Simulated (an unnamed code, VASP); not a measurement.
## One calculation of Cu, two programs

The input POSCAR:

```
Cu
1.0
    0.0000000000      1.8075000000      1.8075000000
    1.8075000000      0.0000000000      1.8075000000
    1.8075000000      1.8075000000      0.0000000000
Cu
1
Direct
    0.0000000000      0.0000000000      0.0000000000
```

INCAR.step1

```
  PREC = Accurate
  ENCUT = 660
  ISMEAR = 1
  SIGMA = 0.1
  LREAL = F
  LASPH = T
  NELM = 120
  GGA = PE
  ALGO = Normal
  EDIFF = 1E-5
  LWAVE = T
  LCHARG = F
  GGA_COMPAT = F
  IBRION = 2
  ISIF = 3
  EDIFFG = -0.005
  NELMIN = 4
  NSW = 100
```

The input INCAR.step2:

```
  PREC = Accurate
  ENCUT = 660
  EDIFF = 1E-7
  ISMEAR = 1
  SIGMA = 0.1
  LREAL = F
  LASPH = T
  NELM = 120
  ALGO = Normal
  ISIF = 3
  LWAVE = F
  LCHARG = F
  METAGGA = R2SCAN
  LMIXTAU = T
  IBRION = 2
  NSW = 80
  EDIFFG = -0.005
  ISTART = 1
  GGA_COMPAT = F
  NELMIN = 4
```

Contents of KPOINTS:

```
Automatic mesh
0
Gamma
  14 14 14
```

Input for the unnamed code:

```yaml
crystal:
  lattice:
    - [0.0, 1.8075, 1.8075]
    - [1.8075, 0.0, 1.8075]
    - [1.8075, 1.8075, 0.0]
  atoms:
    - { symbol: Cu, position: [0.0, 0.0, 0.0] }
basis:
  ecutwfc: 517.016338673772
kpoints:
  mp_grid:
    grid: [14, 14, 14]
hamiltonian:
  xc: r2scan
  dispersion: none
scf:
  occupations:
    method: cold
    width: 0.1
relax:
  f_tol: 0.005
  cell: {}
```

Alike in both runs: task relaxation of cell and atoms; functional r2SCAN; k mesh 14 × 14 × 14; no spin polarisation.

```csv
,VASP,unnamed code
version,VASP 6.6.1,unnamed code
potentials or method,"VASP PAW PBE potentials, release 64 (Cu), cutoff 660 eV","plane waves, PAW"
occupations,"methfessel-paxton of order 1, width 0.1 eV","cold, width 0.1 eV"
valence electrons in the cell,11,19
```

VASP gave:

| Item | Value |
| --- | --- |
| relaxed volume (Å³/atom) | 11.49 |
| relaxed length of the cell vector where the two differ most in proportion (Å) | 2.533 |

Q: Estimate the unnamed code's values.

A: Relaxed volume (Å³/atom): 11.45; relaxed length of the cell vector where the two differ most in proportion (Å): 2.530.

VASP's potentials were made for PBE, not for r2SCAN. VASP's potentials hold 11 valence electrons a cell and the unnamed code's 19, so a difference there can come from the potentials and not from the codes.
